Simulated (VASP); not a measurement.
# SiF (P-6m2) in VASP: relaxation of cell and atoms with PBE

Aim: the relaxation of cell and atoms of SiF with PBE.

Everything below comes from runs of VASP 6.6.1. Logs are shortened: lines on timing, memory, paths and dates and some standing lists are left out, and cuts for length are marked.

**1. The cell of the first run**

It takes space group P-6m2 (No. 187, hexagonal). Conventional cell: a = 3.174 Å, b = 3.174 Å, c = 3.390 Å, α = 90.00°, β = 90.00°, γ = 120.00°. Si (site symmetry -6m2) has 6 F at 2.50 Å and 8 Si at 3.17 to 3.39 Å within 3.4 Å. Within 3.4 Å of F (site symmetry -6m2) lie 6 Si at 2.50 Å and 8 F at 3.17 to 3.39 Å.

The cell was generated, and may not be a known phase.

**2. Relaxation of cell and atoms, PBE**

Input file INCAR:

```
PREC = Accurate
ENCUT = 600
EDIFF = 1E-7
ISMEAR = 0
SIGMA = 0.2
LREAL = F
LASPH = T
NELM = 120
ALGO = Normal
ISIF = 3
LWAVE = F
LCHARG = F
GGA = PE
IBRION = 2
NSW = 36
EDIFFG = -0.08
GGA_COMPAT = F
NELMIN = 4
```

Input file KPOINTS:

```
regular mesh
0
Gamma
  7 7 6
```

Input file POSCAR:

```
SiF
1.0
    3.1736173500      0.0000000000      0.0000000000
   -1.5868086800      2.7484332500      0.0000000000
    0.0000000000      0.0000000000      3.3900432500
Si F
1 1
Direct
    0.6666666700      0.3333333300      0.0000000000
    0.0000000000      0.0000000000      0.5000000000
```

Potentials or basis: VASP PAW PBE potentials, release 64 (Si, F).

The run is started by

```sh
$ cat potpaw_PBE.64/Si/POTCAR potpaw_PBE.64/F/POTCAR > POTCAR
$ mpirun -np 1 vasp_std > vasp.out
```

OUTCAR:

```text
PREC = Accurate
   ENCUT = 600
   EDIFF = 1E-7
   ISMEAR = 0
   LREAL = F
   LASPH = T
   NELM = 120
   ISIF = 3
   GGA = PE
   IBRION = 2
   NSW = 36
   EDIFFG = -0.08
   NELMIN = 4

 ion  position               nearest neighbor table
   1  0.667  0.333  0.000-   2 2.50   2 2.50   2 2.50   2 2.50   2 2.50   2 2.50
   2  0.000  0.000  0.500-   1 2.50   1 2.50   1 2.50   1 2.50   1 2.50   1 2.50

  LATTYP: Found a hexagonal cell.
 ALAT       =     3.1736173500
 C/A-ratio  =     1.0681953355

  Lattice vectors:

 A1 = (   3.1736173500,   0.0000000000,   0.0000000000)
 A2 = (  -1.5868086800,   2.7484332500,   0.0000000000)
 A3 = (   0.0000000000,   0.0000000000,   3.3900432500)

Analysis of symmetry for initial positions (statically):
=====================================================================
 Subroutine PRICEL returns:
 Original cell was already a primitive cell.

 Routine SETGRP: Setting up the symmetry group for a
 hexagonal supercell.

 Subroutine GETGRP returns: Found 12 space group operations
 (whereof 12 operations were pure point group operations)
 out of a pool of 24 trial point group operations.

The static configuration has the point symmetry D_3h.

Analysis of symmetry for dynamics (positions and initial velocities):
=====================================================================
 Subroutine PRICEL returns:
 Original cell was already a primitive cell.

 Routine SETGRP: Setting up the symmetry group for a
 hexagonal supercell.

 Subroutine GETGRP returns: Found 12 space group operations
 (whereof 12 operations were pure point group operations)
 out of a pool of 24 trial point group operations.

The dynamic configuration has the point symmetry D_3h.

 Subroutine INISYM returns: Found 12 space group operations
 (whereof 12 operations are pure point group operations),
 and found     1 'primitive' translations

----------------------------------------------------------------------------------------

                                     Primitive cell

  volume of cell :      29.5696

  direct lattice vectors                    reciprocal lattice vectors
     3.173617350  0.000000000  0.000000000     0.315097849  0.181921828  0.000000000
    -1.586808680  2.748433250  0.000000000     0.000000000  0.363843655  0.000000000
     0.000000000  0.000000000  3.390043250     0.000000000  0.000000000  0.294981487

  length of vectors
     3.173617350  3.173617355  3.390043250     0.363843656  0.363843655  0.294981487

  position of ions in fractional coordinates (direct lattice)
     0.666666670  0.333333330  0.000000000
     0.000000000  0.000000000  0.500000000

[... 66 lines left out ...]
 SYSTEM =  unknown system
   PREC   = accura    normal or accurate (medium, high low for compatibility)
   ISTART =      0    job   : 0-new  1-cont  2-samecut
   ICHARG =      2    charge: 1-file 2-atom 10-const
   ISPIN  =      1    spin polarized calculation?
   LNONCOLLINEAR =      F non collinear calculations
   LSORBIT =      F    spin-orbit coupling
   LASPH  =      T    aspherical Exc in radial PAW
   ENCUT  =  600.0 eV  44.10 Ry    6.64 a.u.   6.34  6.34  6.77*2*pi/ulx,y,z
   NELM   =    120;   NELMIN=  4; NELMDL= -5     # of ELM steps
   EDIFF  = 0.1E-06   stopping-criterion for ELM
   LREAL  =      F    real-space projection
   EDIFFG = -.8E-01   stopping-criterion for IOM
   NSW    =     36    number of steps for IOM
   IBRION =      2    ionic relax: 0-MD 1-quasi-New 2-CG
   NFREE  =      1    steps in history (QN), initial steepest desc. (CG)
   ISIF   =      3    stress and relaxation
   ISYM   =      2    0-nonsym 1-usesym 2-fastsym
   POTIM  = 0.5000    time-step for ionic-motion
   TEBEG  =    0.0;   TEEND  =   0.0 temperature during run
   PSTRESS=    0.0 pullay stress
   NELECT =      11.0000    total number of electrons
   NUPDOWN=      -1.0000    fix difference up-down
   EMIN   =  10.00;   EMAX   =-10.00  energy-range for DOS
   EFERMI =   0.00;   METHOD = LEGACY
   ISMEAR =     0;   SIGMA  =   0.20  broadening in eV -4-tet -1-fermi 0-gaus
   EFERMI_NEDOS =   21; number of points for ismear=-14 and -15
   IALGO  =     38    algorithm
   IMIX   =      4    mixing-type and parameters
     AMIX     =   0.40;   BMIX     =  1.00
     AMIX_MAG =   1.60;   BMIX_MAG =  1.00
  volume/ion in A,a.u.               =      14.78        99.77
  Fermi-wavevector in a.u.,A,eV,Ry     =   1.177400  2.224964 18.861361  1.386271
  Thomas-Fermi vector in A             =   2.313747
   LORBIT       =      0    0 simple, 1 ext, 2 COOP (PROOUT), +10 PAW based schemes
   GGA     = PE    functional components
   LHFCALC =     F    Hartree Fock is set to
   AEXX    =    0.0000 exact exchange contribution
   IVDW    =     0    specifies the selected vdW correction
   LEPSILON=     F    determine dielectric tensor
   LRPA    =     F    only Hartree local field effects (RPA)
 conjugate gradient relaxation of ions
 non-spin polarized calculation
 Gauss-broadening in eV      SIGMA  =   0.20
  energy-cutoff  :      600.00
  volume of cell :       29.57
 maximum number of plane-waves:       999
 NGX is ok and might be reduce to    28

--------------------------------------- Ionic step        1  -------------------------------------------

 number of electron      10.9999991 magnetization

 Free energy of the ion-electron system (eV)
  ---------------------------------------------------
  ext. energy  EPLUGINS =         0.00000000
  ---------------------------------------------------
  free energy    TOTEN  =        -8.19042209 eV

  energy without entropy =       -8.17071391  energy(sigma->0) =       -8.18056800

 E-fermi :   5.2520     XC(G=0):  -9.9345

 val. band max:        5.1385533019   @ k =   0.2857   0.1429   0.0000
 cond. band min:       5.3162370292   @ k =   0.2857   0.1429   0.3333
 fundamental gap:      0.1776837273
 Fermi energy:         5.2519731835

 k-point     1 :       0.0000    0.0000    0.0000
  band No.  band energies     occupation
      1     -19.1337      2.00000
      2      -3.3451      2.00000
      3      -1.0397      2.00000
      4       0.0230      2.00000
      5       0.0230      2.00000
      6       9.3813      0.00000
      7      10.6529      0.00000
      8      10.6529      0.00000
      9      11.1746      0.00000
[... 527 lines left out ...]
--------------------------------------- Ionic step        8  -------------------------------------------

 number of electron      11.0000005 magnetization

 Free energy of the ion-electron system (eV)
  ---------------------------------------------------
  ext. energy  EPLUGINS =         0.00000000
  ---------------------------------------------------
  free energy    TOTEN  =        -8.75861291 eV

  energy without entropy =       -8.73727300  energy(sigma->0) =       -8.74794296

 E-fermi :   6.6614     XC(G=0): -10.7390

 val. band max:        6.2906588570   @ k =   0.2857   0.2857   0.0000
 cond. band min:       6.6783627360   @ k =   0.2857   0.1429   0.3333
 fundamental gap:      0.3877038790
 Fermi energy:         6.6613781985

 k-point     1 :       0.0000    0.0000    0.0000
  band No.  band energies     occupation
      1     -17.5603      2.00000
      2      -3.9486      2.00000
      3      -0.7214      2.00000
      4       2.8489      2.00000
      5       2.8489      2.00000
      6       9.9753      0.00000
      7      13.9458      0.00000
      8      16.8780      0.00000
      9      16.8780      0.00000
[... 305 lines left out ...]
  FREE ENERGIE OF THE ION-ELECTRON SYSTEM (eV)
  ---------------------------------------------------
  free  energy   TOTEN  =        -8.7586129146 eV

  energy  without entropy=       -8.7372730006  energy(sigma->0) =       -8.74794296

 reached required accuracy - stopping structural energy minimisation
```

OSZICAR:

```text
N       E                     dE             d eps       ncg     rms          rms(c)
DAV:   1     0.429253750237E+02    0.42925E+02   -0.61554E+03   576   0.117E+03
DAV:   2    -0.723753293812E+01   -0.50163E+02   -0.48872E+02   753   0.199E+02
DAV:   3    -0.887896915309E+01   -0.16414E+01   -0.16214E+01   639   0.410E+01
[... 83 lines left out ...]
DAV:   2    -0.875909858462E+01    0.10970E-02   -0.21100E-03   676   0.443E-01    0.186E-01
DAV:   3    -0.875864223424E+01    0.45635E-03   -0.43949E-04   617   0.229E-01    0.472E-02
DAV:   4    -0.875861205162E+01    0.30183E-04   -0.76158E-05   632   0.940E-02    0.880E-03
DAV:   5    -0.875861281845E+01   -0.76683E-06   -0.27850E-06   599   0.163E-02    0.173E-03
DAV:   6    -0.875861291459E+01   -0.96141E-07   -0.89689E-08   360   0.333E-03
   8 F= -.87586129E+01 E0= -.87479430E+01  d E =-.430128E-03
```

CONTCAR:

```text
SiF
   1.00000000000000
     2.7141385845589512    0.0000000007962140   -0.0000000000000000
    -1.3570692958660304    2.3505129649648770   -0.0000000000000000
    -0.0000000000000000    0.0000000000000000    3.8529647167936236
  Si              F
     1     1
Direct
     0.6666666699999979    0.3333333300000021    0.0000000000000000
     0.0000000000000000    0.0000000000000000    0.5000000000000000

  0.00000000E+00  0.00000000E+00  0.00000000E+00
  0.00000000E+00  0.00000000E+00  0.00000000E+00
```

Run time: 56 s. Hardware: 1 thread of Intel Xeon 8481C, shared host; peak memory 0.16 GiB.

Results:

| Item | Value |
| --- | --- |
| Free energy | -8.7586 eV |
| Relaxed volume | 12.29 Å³/atom |
| Relaxed cell | a = 2.714 Å, b = 2.714 Å, c = 3.853 Å, α = 90.00°, β = 90.00°, γ = 120.00° |
| Space group after relaxing (to 0.1 Å) | P-6m2 (No. 187) |
| Energy gained by relaxing | 284.1 meV/atom |
| Ionic steps | 8 |
| Pressure after relaxing | 0.1 GPa |
| Band gap on the k mesh | zero (an odd number of electrons rules out a gap without spin polarisation) |

Step by step:
```tsv
step	energy change (eV)	largest force (eV/Å)	pressure (GPa)	volume (Å³)
1	0.0000	0.0000	-2.09	29.57
2	-0.2283	0.0000	-3.13	28.67
3	-0.4899	0.0000	-4.66	25.26
4	-0.5134	0.0000	-5.47	26.81
5	-0.5363	0.0000	-5.59	26.33
6	-0.5582	0.0000	3.36	23.68
7	-0.5678	0.0000	-0.21	24.57
8	-0.5682	0.0000	0.08	24.58
```

Final structure:
```xyz
2
Lattice="2.7141 0.0000 0.0000 -1.3571 2.3505 0.0000 0.0000 0.0000 3.8530" Properties=species:S:1:pos:R:3 pbc="T T T"
Si    1.3571    0.7835    0.0000
F     0.0000    0.0000    1.9265
```

Caveat: the volume moved by over 15 % at a fixed basis, so the end points are rough; an odd number of electrons without spin polarisation forces a metal; a magnetic or distorted state may lie lower.

The gap in the log of VASP goes by the Fermi energy; the results here count the filled bands.